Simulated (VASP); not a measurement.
## BaTe: single point with r2SCAN

BaTe:

```
Ba Te
1.0
     4.24482    0.00000    0.00000
     0.00000    4.24482    0.00000
     0.00000    0.00000    4.24482
Ba Te
1 1
Direct
  0.00000 0.00000 0.00000
  0.50000 0.50000 0.50000
```

| Property | Result |
| --- | --- |
| Program | VASP 6.6.1 |
| Task | single point |
| Functional | r2SCAN |
| Potentials or basis | VASP PAW PBE potentials, release 64 (Ba_sv, Te) |
| Cutoff | 520 eV |
| k mesh | 4 × 4 × 4 |
| Occupations | gaussian, width 0.01 eV |
| Spin | no spin polarisation |

```
Pressure               : 0.6 GPa
Band gap on the k mesh : 1.09 eV (least direct gap 1.37 eV)
```

Levels at points of the mesh, in eV from the valence-band top:
| k point | band 5 | band 6 | band 7 | band 8 | band 9 | band 10 | band 11 | band 12 |
| --- | --- | --- | --- | --- | --- | --- | --- | --- |
| (0.00, 0.00, 0.00) | -10.71 | -0.38 | -0.38 | -0.38 | 1.09 | 1.09 | 3.21 | 5.00 |
| (0.50, 0.00, 0.00) | -9.90 | -3.43 | -0.88 | -0.88 | 1.92 | 5.31 | 5.38 | 5.43 |
| (0.50, 0.50, 0.00) | -10.11 | -2.11 | -2.11 | 0.00 | 1.37 | 3.04 | 3.30 | 3.30 |
| (0.50, 0.50, 0.50) | -9.69 | -2.99 | -2.99 | -2.99 | 5.27 | 5.27 | 5.27 | 6.80 |

Run time: 40 s on 1 thread of Intel(R) Xeon(R) Platinum 8259CL CPU @ 2.50GHz (Skylake/Cascade Lake), with other jobs on the host, peak memory 0.19 GiB.

Caveat: the structure was generated, so it needn't be the stable form of BaTe; the PAW data sets were made with another functional, which shifts forces and pressure a little; spin-orbit coupling is left out, which moves the levels of the heavy elements. A k mesh can miss the band edges.
